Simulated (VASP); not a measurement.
# Ag2O (Pn-3m) in VASP: a series of runs

The runs below take Ag2O through relaxation of the atoms, relaxation of cell and atoms, with r2SCAN.

Everything below comes from runs of VASP 6.6.1. Logs are shortened: lines on timing, memory, paths and dates and some standing lists are left out, and cuts for length are marked.

## 1. The cell of the first run

Symmetry: Pn-3m, No. 224, cubic system. The conventional cell has a = 4.820 Å, b = 4.820 Å, c = 4.820 Å, α = 90.00°, β = 90.00°, γ = 90.00°. Within 2.8 Å of Ag (site symmetry -3m) lie 2 O at 2.09 Å. O (site symmetry -43m) has 4 Ag at 2.09 Å within 2.8 Å.

## 2. Relaxation of the atoms, r2SCAN

File POSCAR:

```
Ag2O
1.0
    4.8199497600      0.0000000000      0.0000000000
    0.0000000000      4.8199497600      0.0000000000
    0.0000000000      0.0000000000      4.8199497600
Ag O
4 2
Direct
    0.2500000000      0.2500000000      0.2500000000
    0.2500000000      0.7500000000      0.7500000000
    0.7500000000      0.7500000000      0.2500000000
    0.7500000000      0.2500000000      0.7500000000
    0.0000000000      0.0000000000      0.0000000000
    0.5000000000      0.5000000000      0.5000000000
```

File INCAR.step1:

```
SYSTEM = Ag2O
  PREC = Accurate
  ENCUT = 580
  ISMEAR = -1
  SIGMA = 0.1
  LREAL = .FALSE.
  LASPH = .TRUE.
  NELM = 120
  GGA = PE
  ALGO = Normal
  EDIFF = 1E-5
  LWAVE = .TRUE.
  LCHARG = .FALSE.
  GGA_COMPAT = .FALSE.
  IBRION = 2
  EDIFFG = -0.01
  NELMIN = 4
  NSW = 100
  KPAR = 4
```

File INCAR.step2:

```
SYSTEM = Ag2O
  PREC = Accurate
  ENCUT = 580
  EDIFF = 1E-7
  ISMEAR = -1
  SIGMA = 0.1
  LREAL = .FALSE.
  LASPH = .TRUE.
  NELM = 120
  ALGO = Normal
  ISIF = 2
  LWAVE = .FALSE.
  LCHARG = .FALSE.
  METAGGA = R2SCAN
  LMIXTAU = .TRUE.
  IBRION = 2
  NSW = 50
  EDIFFG = -0.01
  ISTART = 1
  GGA_COMPAT = .FALSE.
  NELMIN = 4
  KPAR = 4
```

File KPOINTS:

```
Automatic mesh
0
G
  7 7 7
  0 0 0
```

Potentials or basis: VASP PAW PBE potentials, release 64 (Ag, O).

Started as:

```sh
cat potpaw_PBE.64/Ag/POTCAR potpaw_PBE.64/O/POTCAR > POTCAR
cp INCAR.step1 INCAR
mpirun -np 4 vasp_std > vasp.out
cp INCAR.step2 INCAR
mpirun -np 4 vasp_std > vasp.out
```

OUTCAR:

```text
SYSTEM = Ag2O
   PREC = Accurate
   ENCUT = 580
   EDIFF = 1E-7
   ISMEAR = -1
   LREAL = .FALSE.
   LASPH = .TRUE.
   NELM = 120
   ISIF = 2
   METAGGA = R2SCAN
   IBRION = 2
   NSW = 50
   EDIFFG = -0.01
   ISTART = 1
   NELMIN = 4

 ion  position               nearest neighbor table
   1  0.250  0.250  0.250-   5 2.09   6 2.09   4 3.41   2 3.41   3 3.41   2 3.41   4 3.41   2 3.41
                             3 3.41   2 3.41   3 3.41   4 3.41   4 3.41   3 3.41
   2  0.250  0.750  0.750-   5 2.09   6 2.09   4 3.41   1 3.41   3 3.41   1 3.41   3 3.41   1 3.41
                             4 3.41   1 3.41   3 3.41   4 3.41   3 3.41   4 3.41
   3  0.750  0.750  0.250-   5 2.09   6 2.09   4 3.41   1 3.41   2 3.41   2 3.41   4 3.41   1 3.41
                             4 3.41   4 3.41   1 3.41   2 3.41   2 3.41   1 3.41
   4  0.750  0.250  0.750-   5 2.09   6 2.09   3 3.41   1 3.41   2 3.41   1 3.41   3 3.41   2 3.41
                             3 3.41   3 3.41   1 3.41   2 3.41   1 3.41   2 3.41
   5  0.000  0.000  0.000-   1 2.09   2 2.09   3 2.09   4 2.09
   6  0.500  0.500  0.500-   1 2.09   2 2.09   3 2.09   4 2.09

  LATTYP: Found a simple cubic cell.
 ALAT       =     4.8199497600

  Lattice vectors:

 A1 = (   4.8199497600,   0.0000000000,   0.0000000000)
 A2 = (   0.0000000000,   4.8199497600,   0.0000000000)
 A3 = (   0.0000000000,   0.0000000000,   4.8199497600)

Analysis of symmetry for initial positions (statically):
=====================================================================
 Subroutine PRICEL returns:
 Original cell was already a primitive cell.

 Routine SETGRP: Setting up the symmetry group for a
 simple cubic supercell.

 Subroutine GETGRP returns: Found 48 space group operations
 (whereof 24 operations were pure point group operations)
 out of a pool of 48 trial point group operations.

The static configuration has the point symmetry T_d .
 The point group associated with its full space group is O_h .

Analysis of symmetry for dynamics (positions and initial velocities):
=====================================================================
 Subroutine PRICEL returns:
 Original cell was already a primitive cell.

 Routine SETGRP: Setting up the symmetry group for a
 simple cubic supercell.

 Subroutine GETGRP returns: Found 48 space group operations
 (whereof 24 operations were pure point group operations)
 out of a pool of 48 trial point group operations.

The dynamic configuration has the point symmetry T_d .
 The point group associated with its full space group is O_h .

 Subroutine INISYM returns: Found 48 space group operations
 (whereof 24 operations are pure point group operations),
 and found     1 'primitive' translations

----------------------------------------------------------------------------------------

                                     Primitive cell

  volume of cell :     111.9767

  direct lattice vectors                    reciprocal lattice vectors
     4.819949760  0.000000000  0.000000000     0.207471042  0.000000000  0.000000000
     0.000000000  4.819949760  0.000000000     0.000000000  0.207471042  0.000000000
     0.000000000  0.000000000  4.819949760     0.000000000  0.000000000  0.207471042

  length of vectors
     4.819949760  4.819949760  4.819949760     0.207471042  0.207471042  0.207471042

  position of ions in fractional coordinates (direct lattice)
     0.250000000  0.250000000  0.250000000
     0.250000000  0.750000000  0.750000000
     0.750000000  0.750000000  0.250000000
     0.750000000  0.250000000  0.750000000
     0.000000000  0.000000000  0.000000000
     0.500000000  0.500000000  0.500000000

  ion indices of the primitive-cell ions
   primitive index   ion index
                 1           1
                 2           2
                 3           3
                 4           4
                 5           5
                 6           6

----------------------------------------------------------------------------------------

 KPOINTS: Automatic mesh

Automatic generation of k-mesh.
 Grid dimensions read from file:
 generate k-points for:    7    7    7

 Generating k-lattice:

  Cartesian coordinates                     Fractional coordinates (reciprocal lattice)
     0.029638720  0.000000000  0.000000000     0.142857143  0.000000000  0.000000000
     0.000000000  0.029638720  0.000000000     0.000000000  0.142857143  0.000000000
     0.000000000  0.000000000  0.029638720     0.000000000  0.000000000  0.142857143

  Length of vectors
     0.029638720  0.029638720  0.029638720

  Shift w.r.t. Gamma in fractional coordinates (k-lattice)
     0.000000000  0.000000000  0.000000000

 Subroutine IBZKPT returns following result:
 ===========================================

 Found     20 irreducible k-points:

 Following reciprocal coordinates:
            Coordinates               Weight
  0.000000  0.000000  0.000000      1.000000
  0.142857  0.000000  0.000000      6.000000
  0.285714  0.000000  0.000000      6.000000
  0.428571  0.000000  0.000000      6.000000
  0.142857  0.142857  0.000000     12.000000
  0.285714  0.142857  0.000000     24.000000
[... 12 lines left out ...]
  0.428571  0.428571  0.285714     24.000000
  0.428571  0.428571  0.428571      8.000000
   k-points           NKPTS =     20   k-points in BZ     NKDIM =     20   number of bands    NBANDS=     33
   number of dos      NEDOS =    301   number of ions     NIONS =      6
   total plane-waves  NPLWV =  64000
   dimension x,y,z NGX =    40 NGY =   40 NGZ =   40
   dimension x,y,z NGXF=    80 NGYF=   80 NGZF=   80
   ions per type =               4   2
   NGX,Y,Z   is equivalent  to a cutoff of  13.80, 13.80, 13.80 a.u.
   NGXF,Y,Z  is equivalent  to a cutoff of  27.59, 27.59, 27.59 a.u.
 SYSTEM =  Ag2O
   PREC   = accura    normal or accurate (medium, high low for compatibility)
   ISTART =      1    job   : 0-new  1-cont  2-samecut
   ICHARG =      0    charge: 1-file 2-atom 10-const
   ISPIN  =      1    spin polarized calculation?
   LNONCOLLINEAR =      F non collinear calculations
   LSORBIT =      F    spin-orbit coupling
   LASPH  =      T    aspherical Exc in radial PAW
   ENCUT  =  580.0 eV  42.63 Ry    6.53 a.u.   9.46  9.46  9.46*2*pi/ulx,y,z
   NELM   =    120;   NELMIN=  4; NELMDL=  0     # of ELM steps
   EDIFF  = 0.1E-06   stopping-criterion for ELM
   LREAL  =      F    real-space projection
   EDIFFG = -.1E-01   stopping-criterion for IOM
   NSW    =     50    number of steps for IOM
   IBRION =      2    ionic relax: 0-MD 1-quasi-New 2-CG
   NFREE  =      1    steps in history (QN), initial steepest desc. (CG)
   ISIF   =      2    stress and relaxation
   ISYM   =      2    0-nonsym 1-usesym 2-fastsym
   POTIM  = 0.5000    time-step for ionic-motion
   TEBEG  =    0.0;   TEEND  =   0.0 temperature during run
   PSTRESS=    0.0 pullay stress
   NELECT =      56.0000    total number of electrons
   NUPDOWN=      -1.0000    fix difference up-down
   EMIN   =  10.00;   EMAX   =-10.00  energy-range for DOS
   EFERMI =   0.00;   METHOD = LEGACY
   ISMEAR =    -1;   SIGMA  =   0.10  broadening in eV -4-tet -1-fermi 0-gaus
   EFERMI_NEDOS =   21; number of points for ismear=-14 and -15
   IALGO  =     38    algorithm
   IMIX   =      4    mixing-type and parameters
     AMIX     =   0.40;   BMIX     =  1.00
     AMIX_MAG =   1.60;   BMIX_MAG =  1.00
  volume/ion in A,a.u.               =      18.66       125.94
  Fermi-wavevector in a.u.,A,eV,Ry     =   1.299456  2.455616 22.974615  1.688587
  Thomas-Fermi vector in A             =   2.430719
   LORBIT       =      0    0 simple, 1 ext, 2 COOP (PROOUT), +10 PAW based schemes
   METAGGA = R2SCAN    functional components
   LHFCALC =     F    Hartree Fock is set to
   AEXX    =    0.0000 exact exchange contribution
   IVDW    =     0    specifies the selected vdW correction
   LEPSILON=     F    determine dielectric tensor
   LRPA    =     F    only Hartree local field effects (RPA)
 conjugate gradient relaxation of ions
 non-spin polarized calculation
  energy-cutoff  :      580.00
  volume of cell :      111.98
 maximum number of plane-waves:      3590
 NGX is ok and might be reduce to    40

 number of electron      55.9999979 magnetization

 Free energy of the ion-electron system (eV)
  ---------------------------------------------------
  ext. energy  EPLUGINS =         0.00000000
  ---------------------------------------------------
  free energy    TOTEN  =       -98.31483018 eV

  energy without entropy =      -98.30736431  energy(sigma->0) =      -98.31109724

 E-fermi :   3.9603     XC(G=0): -10.7284

 val. band max:        3.8922722000   @ k =   0.0000   0.0000   0.0000
 cond. band min:       4.1445779083   @ k =   0.1429   0.0000   0.0000
 fundamental gap:      0.2523057082
 Fermi energy:         3.9602907684

 k-point     1 :       0.0000    0.0000    0.0000
  band No.  band energies     occupation
      1     -15.6848      2.00000
      2     -15.1246      2.00000
      3      -2.7248      2.00000
      4      -2.7248      2.00000
      5      -2.7248      2.00000
      6      -0.5402      2.00000
[... 25 lines left out ...]
     32      11.1948      0.00000
     33      11.1948      0.00000

 k-point     2 :       0.1429    0.0000    0.0000
  band No.  band energies     occupation
      1     -15.6582      2.00000
      2     -15.1534      2.00000
      3      -2.6592      2.00000
      4      -2.6592      2.00000
      5      -2.6343      2.00000
      6      -0.4865      2.00000
[... 25 lines left out ...]
     32      10.8008      0.00000
     33      11.1386      0.00000
[... 610 lines left out ...]
     32       7.8998      0.00000
     33       8.9716      0.00000

 k-point    20 :       0.4286    0.4286    0.4286
  band No.  band energies     occupation
      1     -15.6250      2.00000
      2     -15.1686      2.00000
      3      -2.5657      2.00000
      4      -2.5657      2.00000
      5      -2.5246      2.00000
      6      -0.4987      2.00000
[... 25 lines left out ...]
     32       8.4233      0.00000
     33       8.8196      0.00000

------------------------ aborting loop because EDIFF is reached ----------------------------------------

  FORCE on cell =-STRESS in cart. coord.  units (eV):
  Direction    XX          YY          ZZ          XY          YZ          ZX
  --------------------------------------------------------------------------------------
  -------------------------------------------------------------------------------------
  Total       -2.1894546     -2.1894546     -2.1894546      0.0000000      0.0000000     -0.0000000
  in kB      -31.3270132    -31.3270132    -31.3270132      0.0000000      0.0000000     -0.0000000
  external PRESSURE =     -31.3270132 kB  Pullay stress =       0.0000000 kB

 VOLUME and BASIS-vectors are now :
 -----------------------------------------------------------------------------
  energy-cutoff  :      580.00
  volume of cell :      111.98
      direct lattice vectors                 reciprocal lattice vectors
     4.819949760  0.000000000  0.000000000     0.207471042  0.000000000  0.000000000
     0.000000000  4.819949760  0.000000000     0.000000000  0.207471042  0.000000000
     0.000000000  0.000000000  4.819949760     0.000000000  0.000000000  0.207471042

 POSITION                                       TOTAL-FORCE (eV/Angst)
 -----------------------------------------------------------------------------------
      1.20499      1.20499      1.20499         0.000000     -0.000000      0.000000
      1.20499      3.61496      3.61496        -0.000000     -0.000000      0.000000
      3.61496      3.61496      1.20499        -0.000000      0.000000      0.000000
      3.61496      1.20499      3.61496         0.000000     -0.000000     -0.000000
      0.00000      0.00000      0.00000        -0.000000      0.000000     -0.000000
      2.40997      2.40997      2.40997        -0.000000      0.000000     -0.000000
 -----------------------------------------------------------------------------------
    total drift:                                0.000000     -0.000000     -0.000000

  FREE ENERGIE OF THE ION-ELECTRON SYSTEM (eV)
  ---------------------------------------------------
  free  energy   TOTEN  =       -98.3148301789 eV

  energy  without entropy=      -98.3073643064  energy(sigma->0) =      -98.31109724

 reached required accuracy - stopping structural energy minimisation
```

Run time: 61 s. Hardware: 4 MPI ranks of Intel Xeon 6975P-C (Granite Rapids), shared host; peak memory 0.3 GiB.

Results:

```
Free energy             : -98.3148 eV
Pressure after relaxing : -3.1 GPa
Band gap on the k mesh  : 0.18 eV
```

Final structure:
```
CELL_PARAMETERS angstrom
4.81995 0.00000 0.00000
0.00000 4.81995 0.00000
0.00000 0.00000 4.81995
ATOMIC_POSITIONS crystal
Ag 0.25000 0.25000 0.25000
Ag 0.25000 0.75000 0.75000
Ag 0.75000 0.75000 0.25000
Ag 0.75000 0.25000 0.75000
O 0.00000 0.00000 0.00000
O 0.50000 0.50000 0.50000
```

Caveat: the relaxation stopped at its first step, so nothing moved; semilocal functionals underestimate gaps, and a narrow one can read as zero; the PAW data sets were made with another functional, which shifts forces and pressure a little; an odd mesh through Γ misses points on the zone boundary, where band edges can lie.

(Part 1 of 2 ends here.)

The gap in the log of VASP goes by the Fermi energy; the results here count the filled bands.